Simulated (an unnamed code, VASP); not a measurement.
# Two plane-wave programs on Nb

The input POSCAR:

```
Nb
1.0
    2.8787726823      0.0000000000      0.0000000000
   -1.4393863411      2.4930902746      0.0000000000
    0.0000000000      0.0000000000      2.7032132146
Nb
1
Direct
    0.0000000000      0.0000000000      0.0000000000
```

The input INCAR.step1:

```
PREC = Accurate
ENCUT = 550
ISMEAR = 0
SIGMA = 0.1
LREAL = F
LASPH = T
NELM = 120
GGA = PE
ALGO = Normal
EDIFF = 1E-5
LWAVE = T
LCHARG = F
GGA_COMPAT = F
IBRION = 2
ISIF = 3
EDIFFG = -0.005
NELMIN = 4
NSW = 100
```

File INCAR.step2:

```
PREC = Accurate
ENCUT = 550
EDIFF = 1E-7
ISMEAR = 0
SIGMA = 0.1
LREAL = F
LASPH = T
NELM = 120
ALGO = Normal
ISIF = 3
LWAVE = F
LCHARG = F
METAGGA = R2SCAN
LMIXTAU = T
IBRION = 2
NSW = 100
EDIFFG = -0.01
ISTART = 1
GGA_COMPAT = F
NELMIN = 4
```

File KPOINTS:

```
regular mesh
0
Gamma
  24 24 20
```

Input for the unnamed code:

```yaml
crystal:
  lattice:
    - [2.8787726823, 0.0, 0.0]
    - [-1.4393863411, 2.4930902746, 0.0]
    - [0.0, 0.0, 2.7032132146]
  atoms:
    - { symbol: Nb, position: [0.0, 0.0, 0.0] }
basis:
  ecutwfc: 500
kpoints:
  mp_grid: { grid: [24, 24, 20] }
hamiltonian:
  xc: r2scan
scf:
  occupations: { method: gaussian, width: 0.1 }
output:
  forces: true
  stress: true
  eigenvalues: true
relax:
  adjacent_minimum: "off"
  f_tol: 0.01
  max_steps: 80
  cell: { stress_tol: 0.05 }
```

Alike in both runs: task relaxation of cell and atoms; functional r2SCAN; k mesh 24 × 24 × 20; occupations gaussian, width 0.1 eV; no spin polarisation.

```csv
,VASP,unnamed code
version,VASP 6.6.1,unnamed code
potentials or method,"VASP PAW PBE potentials, release 64 (Nb_sv)","scalar-relativistic, plane waves, PAW"
plane-wave cutoff (eV),550,500
valence electrons in the cell,13,13
```

The unnamed code gave:

| Item | Value |
| --- | --- |
| gap on the k mesh at the Fermi level, each at its own relaxed structure (eV) | none |
| relaxed volume (Å³/atom) | 19.23 |
| relaxed length of the cell vector where the two differ most in proportion (Å) | 2.860 |

Problem. Which values does VASP return?

Solution. gap on the k mesh at the Fermi level, each at its own relaxed structure (eV): none; relaxed volume (Å³/atom): 19.23; relaxed length of the cell vector where the two differ most in proportion (Å): 2.859.

VASP's potentials were made for PBE, not for r2SCAN. A gap of «none» marks a metal or a gap that the smearing closes.
